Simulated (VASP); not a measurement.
# Mg9O8 (a cell with a defect) in VASP: a series of runs

Mg9O8 (a cell with a defect) is run at these levels: PBEsol; tasks: single point.

Program: VASP 6.6.1. These are calculated values, not measurements. Logs are shortened: lines on timing, memory, paths and dates and some standing lists are left out, and cuts for length are marked.

**1. The cell of the first run**

The cell holds a defect, 17 atoms: a = 6.034 Å, b = 6.034 Å, c = 6.034 Å, α = 60.00°, β = 60.00°, γ = 60.00°.

**2. Single point, PBEsol**

INCAR

```
PREC     = Accurate       # precision mode
ENCUT    = 520            # plane-wave cutoff, eV
EDIFF    = 1E-6           # SCF threshold, eV
ISMEAR   = 0              # smearing method
SIGMA    = 0.05           # smearing width, eV
LREAL    = F              # projectors in reciprocal space
LASPH    = T              # aspherical terms in the spheres
NELM     = 120            # most SCF steps
ALGO     = Normal         # electronic algorithm
ISIF     = 2              # what is computed and relaxed
LWAVE    = F              # write WAVECAR
LCHARG   = F              # write CHGCAR
GGA      = PS             # functional
NBANDS   = 47             # bands
GGA_COMPAT= F
```

KPOINTS

```
Automatic mesh
0
Gamma
  2 2 2
```

POSCAR

```
Mg9O8
1.0
    0.0000000000      4.2665000000      4.2665000000
    4.2665000000      0.0000000000      4.2665000000
    4.2665000000      4.2665000000      0.0000000000
Mg O
9 8
Direct
   -0.0867335052      0.0300751201      0.0276208836
    0.0030834408      0.0002912223      0.4979581624
    0.0040444158      0.5004606821     -0.0017568264
    0.0040337513      0.5007319817      0.4966935427
    0.5176567444      0.0174549396      0.0188176491
    0.5176131490      0.0174603305      0.4466195945
    0.5212137583      0.4394286886      0.0195871323
    0.5102723544      0.4963143092      0.4966970585
    0.3466853393      0.8774018516      0.8885022852
    0.2368090941      0.2539207782      0.2546597914
    0.2637063167      0.2575424821      0.7386464315
    0.2628456580      0.7409555842      0.2664387671
    0.2625804524      0.7421527013      0.7297678425
    0.7556410407      0.2555526778      0.2570649244
    0.7558167116      0.2559596859      0.7307962030
    0.7536924880      0.7342936833      0.2561396930
    0.7383509903      0.7559375366      0.7524984179
```

Potentials or basis: VASP PAW PBE potentials, release 64 (Mg, O).

Run with:

```console
$ cat potpaw_PBE.64/Mg/POTCAR potpaw_PBE.64/O/POTCAR > POTCAR
$ mpirun -np 1 vasp_std > vasp.out
```

OUTCAR:

```text
PREC = Accurate
   ENCUT = 520
   EDIFF = 1E-6
   ISMEAR = 0
   LREAL = F
   LASPH = T
   NELM = 120
   ISIF = 2
   GGA = PS

 ion  position               nearest neighbor table
   1  0.913  0.030  0.028-  15 1.98  16 1.99  14 1.99   9 2.14   7 2.42   5 2.45   6 2.46  11 2.49
                            13 2.52  12 2.53   3 3.04   4 3.05   2 3.05   2 3.05   4 3.05   3 3.06
   2  0.003  0.000  0.498-  10 2.08  14 2.08  15 2.09  12 2.10  13 2.10  17 2.17   8 2.98   5 3.01
                             6 3.01   4 3.02   3 3.02   3 3.02   4 3.02   6 3.04   5 3.05   1 3.05
   3  0.004  0.500  0.998-  10 2.09  16 2.10  14 2.11  13 2.14  11 2.15  17 2.18   8 2.99   4 3.01
                             7 3.02   2 3.02   2 3.02   5 3.02   4 3.03   5 3.04   8 3.04   1 3.04
   4  0.004  0.501  0.497-  10 2.09  16 2.10  15 2.10  12 2.13  11 2.14  17 2.18   8 2.99   3 3.01
                             7 3.01   2 3.02   6 3.02   2 3.02   3 3.03   6 3.04   8 3.04   1 3.05
   5  0.518  0.017  0.019-  10 2.03  16 2.04  15 2.06   9 2.18  17 2.27  12 2.27  11 2.29   1 2.45
                             7 2.56   6 2.58   2 3.01   3 3.02   8 3.02   8 3.03   3 3.04   2 3.05
   6  0.518  0.017  0.447-  10 2.03  16 2.04  14 2.05   9 2.18  17 2.26  13 2.27  11 2.28   1 2.46
                             7 2.56   5 2.58   2 3.01   4 3.02   8 3.03   8 3.03   4 3.04   2 3.04
   7  0.521  0.439  0.020-  10 2.03  14 2.04  15 2.04   9 2.16  17 2.30  12 2.35  13 2.35   1 2.42
                             5 2.56   6 2.56   4 3.01   3 3.02   8 3.03   8 3.03   3 3.05   4 3.05
   8  0.510  0.496  0.497-  12 2.04  13 2.04  15 2.05  14 2.05  16 2.05  11 2.07   2 2.98   4 2.99
                             3 2.99   5 3.02   6 3.03   6 3.03   7 3.03   5 3.03   7 3.03   3 3.04
   9  0.347  0.877  0.889-  12 1.88  13 1.88  11 1.89  17 1.93   1 2.14   7 2.16   5 2.18   6 2.18
                             4 3.42   3 3.42   2 3.45   2 3.46   3 3.49   4 3.50   8 3.56   8 3.56
  10  0.237  0.254  0.255-   7 2.03   5 2.03   6 2.03   2 2.08   4 2.09   3 2.09
  11  0.264  0.258  0.739-   9 1.89   8 2.07   4 2.14   3 2.15   6 2.28   5 2.29   1 2.49
  12  0.263  0.741  0.266-   9 1.88   8 2.04   2 2.10   4 2.13   5 2.27   7 2.35   1 2.53
  13  0.263  0.742  0.730-   9 1.88   8 2.04   2 2.10   3 2.14   6 2.27   7 2.35   1 2.52
  14  0.756  0.256  0.257-   1 1.99   7 2.04   8 2.05   6 2.05   2 2.08   3 2.11
  15  0.756  0.256  0.731-   1 1.98   7 2.04   8 2.05   5 2.06   2 2.09   4 2.10
  16  0.754  0.734  0.256-   1 1.99   5 2.04   6 2.04   8 2.05   4 2.10   3 2.10
  17  0.738  0.756  0.752-   9 1.93   2 2.17   4 2.18   3 2.18   6 2.26   5 2.27   7 2.30

  LATTYP: Found a face centered cubic cell.
 ALAT       =     8.5330000000

  Lattice vectors:

 A1 = (   0.0000000000,   4.2665000000,   4.2665000000)
 A2 = (   4.2665000000,   0.0000000000,   4.2665000000)
 A3 = (   4.2665000000,   4.2665000000,   0.0000000000)

Analysis of symmetry for initial positions (statically):
=====================================================================
 Subroutine PRICEL returns:
 Original cell was already a primitive cell.

 Routine SETGRP: Setting up the symmetry group for a
 face centered cubic supercell.

 Subroutine GETGRP returns: Found  1 space group operations
 (whereof  1 operations were pure point group operations)
 out of a pool of 48 trial point group operations.

The static configuration has the point symmetry C_1 .

Analysis of symmetry for dynamics (positions and initial velocities):
=====================================================================
 Subroutine PRICEL returns:
 Original cell was already a primitive cell.

 Routine SETGRP: Setting up the symmetry group for a
 face centered cubic supercell.

 Subroutine GETGRP returns: Found  1 space group operations
 (whereof  1 operations were pure point group operations)
 out of a pool of 48 trial point group operations.

The dynamic configuration has the point symmetry C_1 .

 Subroutine INISYM returns: Found  1 space group operations
 (whereof  1 operations are pure point group operations),
 and found     1 'primitive' translations

----------------------------------------------------------------------------------------

                                     Primitive cell

  volume of cell :     155.3264

  direct lattice vectors                    reciprocal lattice vectors
     0.000000000  4.266500000  4.266500000    -0.117192078  0.117192078  0.117192078
     4.266500000  0.000000000  4.266500000     0.117192078 -0.117192078  0.117192078
     4.266500000  4.266500000  0.000000000     0.117192078  0.117192078 -0.117192078

  length of vectors
     6.033742164  6.033742164  6.033742164     0.202982633  0.202982633  0.202982633

  position of ions in fractional coordinates (direct lattice)
     0.913266495  0.030075120  0.027620884
     0.003083441  0.000291222  0.497958162
     0.004044416  0.500460682  0.998243174
     0.004033751  0.500731982  0.496693543
     0.517656744  0.017454940  0.018817649
     0.517613149  0.017460331  0.446619594
[... 9 lines left out ...]
     0.753692488  0.734293683  0.256139693
     0.738350990  0.755937537  0.752498418

  ion indices of the primitive-cell ions
   primitive index   ion index
                 1           1
                 2           2
                 3           3
                 4           4
                 5           5
                 6           6
[... 9 lines left out ...]
                16          16
                17          17

----------------------------------------------------------------------------------------

 KPOINTS: Automatic mesh

Automatic generation of k-mesh.
 Grid dimensions read from file:
 generate k-points for:    2    2    2

 Generating k-lattice:

  Cartesian coordinates                     Fractional coordinates (reciprocal lattice)
    -0.058596039  0.058596039  0.058596039     0.500000000  0.000000000  0.000000000
     0.058596039 -0.058596039  0.058596039     0.000000000  0.500000000  0.000000000
     0.058596039  0.058596039 -0.058596039     0.000000000  0.000000000  0.500000000

  Length of vectors
     0.101491317  0.101491317  0.101491317

  Shift w.r.t. Gamma in fractional coordinates (k-lattice)
     0.000000000  0.000000000  0.000000000

 Subroutine IBZKPT returns following result:
 ===========================================

 Found      8 irreducible k-points:

 Following reciprocal coordinates:
            Coordinates               Weight
  0.000000  0.000000  0.000000      1.000000
  0.500000  0.000000  0.000000      1.000000
  0.000000  0.500000  0.000000      1.000000
  0.000000  0.000000  0.500000      1.000000
  0.500000  0.500000  0.500000      1.000000
  0.500000  0.500000  0.000000      1.000000
  0.000000  0.500000  0.500000      1.000000
  0.500000  0.000000  0.500000      1.000000
   k-points           NKPTS =      8   k-points in BZ     NKDIM =      8   number of bands    NBANDS=     47
   number of dos      NEDOS =    301   number of ions     NIONS =     17
   total plane-waves  NPLWV = 110592
   dimension x,y,z NGX =    48 NGY =   48 NGZ =   48
   dimension x,y,z NGXF=    96 NGYF=   96 NGZF=   96
   ions per type =               9   8
   NGX,Y,Z   is equivalent  to a cutoff of  13.23, 13.23, 13.23 a.u.
   NGXF,Y,Z  is equivalent  to a cutoff of  26.45, 26.45, 26.45 a.u.
 SYSTEM =  unknown system
   PREC   = accura    normal or accurate (medium, high low for compatibility)
   ISTART =      0    job   : 0-new  1-cont  2-samecut
   ICHARG =      2    charge: 1-file 2-atom 10-const
   ISPIN  =      1    spin polarized calculation?
   LNONCOLLINEAR =      F non collinear calculations
   LSORBIT =      F    spin-orbit coupling
   LASPH  =      T    aspherical Exc in radial PAW
   ENCUT  =  520.0 eV  38.22 Ry    6.18 a.u.  11.22 11.22 11.22*2*pi/ulx,y,z
   NELM   =    120;   NELMIN=  2; NELMDL= -5     # of ELM steps
   EDIFF  = 0.1E-05   stopping-criterion for ELM
   LREAL  =      F    real-space projection
   EDIFFG = 0.1E-04   stopping-criterion for IOM
   NSW    =      0    number of steps for IOM
   IBRION =     -1    ionic relax: 0-MD 1-quasi-New 2-CG
   NFREE  =      0    steps in history (QN), initial steepest desc. (CG)
   ISIF   =      2    stress and relaxation
   ISYM   =      2    0-nonsym 1-usesym 2-fastsym
   POTIM  = 0.5000    time-step for ionic-motion
   TEBEG  =    0.0;   TEEND  =   0.0 temperature during run
   PSTRESS=    0.0 pullay stress
   NELECT =      66.0000    total number of electrons
   NUPDOWN=      -1.0000    fix difference up-down
   EMIN   =  10.00;   EMAX   =-10.00  energy-range for DOS
   EFERMI =   0.00;   METHOD = LEGACY
   ISMEAR =     0;   SIGMA  =   0.05  broadening in eV -4-tet -1-fermi 0-gaus
   EFERMI_NEDOS =   21; number of points for ismear=-14 and -15
   IALGO  =     38    algorithm
   IMIX   =      4    mixing-type and parameters
     AMIX     =   0.40;   BMIX     =  1.00
     AMIX_MAG =   1.60;   BMIX_MAG =  1.00
  volume/ion in A,a.u.               =       9.14        61.66
  Fermi-wavevector in a.u.,A,eV,Ry     =   1.230763  2.325805 20.609796  1.514777
  Thomas-Fermi vector in A             =   2.365599
   LORBIT       =      0    0 simple, 1 ext, 2 COOP (PROOUT), +10 PAW based schemes
   GGA     = PS    functional components
   LHFCALC =     F    Hartree Fock is set to
   AEXX    =    0.0000 exact exchange contribution
   IVDW    =     0    specifies the selected vdW correction
   LEPSILON=     F    determine dielectric tensor
   LRPA    =     F    only Hartree local field effects (RPA)
 non-spin polarized calculation
 Gauss-broadening in eV      SIGMA  =   0.05
  energy-cutoff  :      520.00
  volume of cell :      155.33
 maximum number of plane-waves:      4279
 NGX is ok and might be reduce to    48

 number of electron      65.9999999 magnetization

 Free energy of the ion-electron system (eV)
  ---------------------------------------------------
  ext. energy  EPLUGINS =         0.00000000
  ---------------------------------------------------
  free energy    TOTEN  =       -88.67433526 eV

  energy without entropy =      -88.66449932  energy(sigma->0) =      -88.66941729

 E-fermi :   9.5553     XC(G=0): -11.4709

 val. band max:        9.4834855846   @ k =   0.0000   0.5000   0.0000
 cond. band min:       9.5589791124   @ k =   0.0000   0.0000   0.0000
 fundamental gap:      0.0754935278
 Fermi energy:         9.5552798549

 k-point     1 :       0.0000    0.0000    0.0000
  band No.  band energies     occupation
      1     -13.8907      2.00000
      2     -12.7091      2.00000
      3     -12.6544      2.00000
      4     -12.6400      2.00000
      5     -12.6229      2.00000
      6     -12.4259      2.00000
[... 37 lines left out ...]
     44      15.0848      0.00000
     45      15.2079      0.00000

 k-point     2 :       0.5000    0.0000    0.0000
  band No.  band energies     occupation
      1     -13.3974      2.00000
      2     -13.2557      2.00000
      3     -12.6058      2.00000
      4     -12.5710      2.00000
      5     -12.5601      2.00000
      6     -12.5382      2.00000
[... 280 lines left out ...]
 k-point     8 :       0.5000    0.0000    0.5000
  band No.  band energies     occupation
      1     -13.2091      2.00000
      2     -13.1394      2.00000
      3     -12.8052      2.00000
      4     -12.7082      2.00000
      5     -12.6874      2.00000
      6     -12.6527      2.00000
[... 37 lines left out ...]
     44      14.1149      0.00000
     45      14.2953      0.00000
 [bands above 45 left out]

------------------------ aborting loop because EDIFF is reached ----------------------------------------

  FORCE on cell =-STRESS in cart. coord.  units (eV):
  Direction    XX          YY          ZZ          XY          YZ          ZX
  --------------------------------------------------------------------------------------
  -------------------------------------------------------------------------------------
  Total       28.5976912     28.8183549     27.3218870     -0.9402057      0.9711370     -0.9767749
  in kB      294.9825393    297.2586642    281.8227360     -9.6981344     10.0171882    -10.0753423
  external PRESSURE =     291.3546465 kB  Pullay stress =       0.0000000 kB

 VOLUME and BASIS-vectors are now :
 -----------------------------------------------------------------------------
  energy-cutoff  :      520.00
  volume of cell :      155.33
      direct lattice vectors                 reciprocal lattice vectors
     0.000000000  4.266500000  4.266500000    -0.117192078  0.117192078  0.117192078
     4.266500000  0.000000000  4.266500000     0.117192078 -0.117192078  0.117192078
     4.266500000  4.266500000  0.000000000     0.117192078  0.117192078 -0.117192078

 POSITION                                       TOTAL-FORCE (eV/Angst)
 -----------------------------------------------------------------------------------
      0.24616      4.01430      4.02477        -0.005019      0.016779      0.004355
      2.12578      2.13769      0.01440         0.002628     -0.004100      0.005737
      6.39422      4.27626      2.15247         0.006459      0.007665     -0.005070
      4.25552      2.13635      2.15358        -0.007961     -0.003869     -0.000990
      0.15476      2.28887      2.28305         0.004423      0.001520     -0.001964
      1.98000      4.11390      2.28289        -0.005956     -0.004782      0.000940
[... 9 lines left out ...]
      4.22568      4.30845      6.34849        -0.002566     -0.003644      0.000712
      6.43574      6.36071      6.37538        -0.016122      0.018428      0.016440
 -----------------------------------------------------------------------------------
    total drift:                                0.000075     -0.000202     -0.000240

  FREE ENERGIE OF THE ION-ELECTRON SYSTEM (eV)
  ---------------------------------------------------
  free  energy   TOTEN  =       -88.6743352570 eV

  energy  without entropy=      -88.6644993246  energy(sigma->0) =      -88.66941729
```

Run time: 92 s. Hardware: 1 thread of Intel Xeon (Emerald Rapids), shared host; peak memory 0.33 GiB.

Results:

| Item | Value |
| --- | --- |
| Free energy | -88.6743 eV |
| Pressure | 29.1 GPa |
| Largest force | 0.041 eV/Å |
| Band gap on the k mesh | zero (bands 33 and 34 overlap by 0.42 eV) |

Forces in eV/Å, atoms in the order of the input:
```
Mg  -0.005  0.017  0.004
Mg   0.003 -0.004  0.006
Mg   0.006  0.008 -0.005
Mg  -0.008 -0.004 -0.001
Mg   0.004  0.002 -0.002
Mg  -0.006 -0.005  0.001
Mg   0.006 -0.004  0.001
Mg  -0.001  0.000  0.004
Mg   0.008 -0.005 -0.006
O   -0.003  0.004  0.006
O    0.021 -0.022  0.027
O    0.014  0.019 -0.023
O   -0.025 -0.016 -0.023
O    0.001 -0.004 -0.001
O    0.002  0.000 -0.006
O   -0.003 -0.004  0.001
O   -0.016  0.018  0.016
```

Stress tensor (GPa, compression positive):
```
29.50 -0.97 -1.01
-0.97 29.73  1.00
-1.01  1.00 28.18
```

Caveat: the k points lie up to 0.64 Å⁻¹ apart; the PAW data sets were made with another functional, which shifts forces and pressure a little.

**3. Single point, PBEsol**

INCAR

```
ALGO = Normal ; EDIFF = 1E-6
ENCUT = 520 ; GGA = PS
GGA_COMPAT = False ; ISIF = 2
ISMEAR = 0 ; LASPH = True
LCHARG = False ; LREAL = False
LWAVE = False ; NBANDS = 47
NELM = 120 ; PREC = Accurate
SIGMA = 0.05
```

KPOINTS

```
k-points
0
Gamma
  2 2 2
```

POSCAR

```
Mg9O8
1.0
    0.0000000000      4.2665000000      4.2665000000
    4.2665000000      0.0000000000      4.2665000000
    4.2665000000      4.2665000000      0.0000000000
Mg O
9 8
Direct
   -0.2205142388      0.0759383570      0.0758129614
    0.0209996484     -0.0026820579      0.4944312668
    0.0209593343      0.4944865815     -0.0026771358
    0.0210428923      0.4943964608      0.4944093519
    0.5200292980     -0.0111508262     -0.0112075472
    0.5208826907     -0.0115087308      0.5094266964
    0.5207879995      0.5094763858     -0.0114222431
    0.5168353451      0.4967540138      0.4967347943
    0.1963886089      0.9365294738      0.9364912692
    0.2986688152      0.2363099730      0.2362356733
    0.2965974452      0.2533575530      0.7285667409
    0.2965935779      0.7287058479      0.2533302473
    0.2968871440      0.7282906364      0.7283023556
    0.7432530177      0.2672584085      0.2670962147
    0.7430492207      0.2673253252      0.7296499473
    0.7429821868      0.7297737021      0.2674017344
    0.7684950193      0.7463171218      0.7463070432
```

Potentials or basis: VASP PAW PBE potentials, release 64 (Mg, O).

Run with:

```console
$ cat potpaw_PBE.64/Mg/POTCAR potpaw_PBE.64/O/POTCAR > POTCAR
$ mpirun -np 1 vasp_std > vasp.out
```

It took 88 s on 1 thread of Intel Xeon 8481C, shared host; peak memory 0.33 GiB.

Results (log left out):

- Free energy: -88.7911 eV
- Pressure: 28.9 GPa
- Largest force: 0.128 eV/Å
- Band gap on the k mesh: 0.28 eV

Forces in eV/Å, atoms in the order of the input:
```
Mg  -0.047  0.044  0.042
Mg   0.000  0.007 -0.009
Mg  -0.001 -0.009  0.008
Mg   0.008  0.003  0.003
Mg  -0.021 -0.001  0.000
Mg   0.004  0.012 -0.005
Mg   0.002 -0.005  0.014
Mg   0.001 -0.003 -0.002
Mg   0.094 -0.062 -0.061
O   -0.012  0.007  0.007
O    0.008 -0.009  0.027
O    0.007  0.027 -0.012
O   -0.030 -0.010 -0.011
O    0.014  0.010  0.008
O   -0.010 -0.019  0.009
O   -0.013  0.008 -0.019
O   -0.004  0.001  0.000
```

Stress tensor (GPa, compression positive):
```
29.00 -5.59 -5.58
-5.59 28.92  5.54
-5.58  5.54 28.92
```

Levels at points of the mesh, in eV from the valence-band top:
```
           k point  band 31  band 32  band 33  band 34  band 35  band 36
(0.00, 0.00, 0.00)    -6.01    -5.75    -2.16     0.67     1.00     1.02
(0.50, 0.00, 0.00)    -6.18    -6.18    -0.13     0.54     2.08     2.08
(0.00, 0.50, 0.00)    -6.05    -5.93    -0.48     0.28     1.49     2.04
(0.00, 0.00, 0.50)    -6.05    -5.93    -0.48     0.28     1.49     2.04
(0.50, 0.50, 0.50)    -6.06    -5.93    -0.48     0.28     1.49     2.04
(0.50, 0.50, 0.00)    -6.29    -6.18     0.00     1.13     2.11     2.14
(0.00, 0.50, 0.50)    -6.29    -6.18     0.00     1.13     2.12     2.14
(0.50, 0.00, 0.50)    -6.29    -6.18     0.00     1.13     2.11     2.14
```

Caveat: the k points lie up to 0.64 Å⁻¹ apart; the PAW data sets were made with another functional, which shifts forces and pressure a little.

The gap in the log of VASP goes by the Fermi energy; the results here count the filled bands.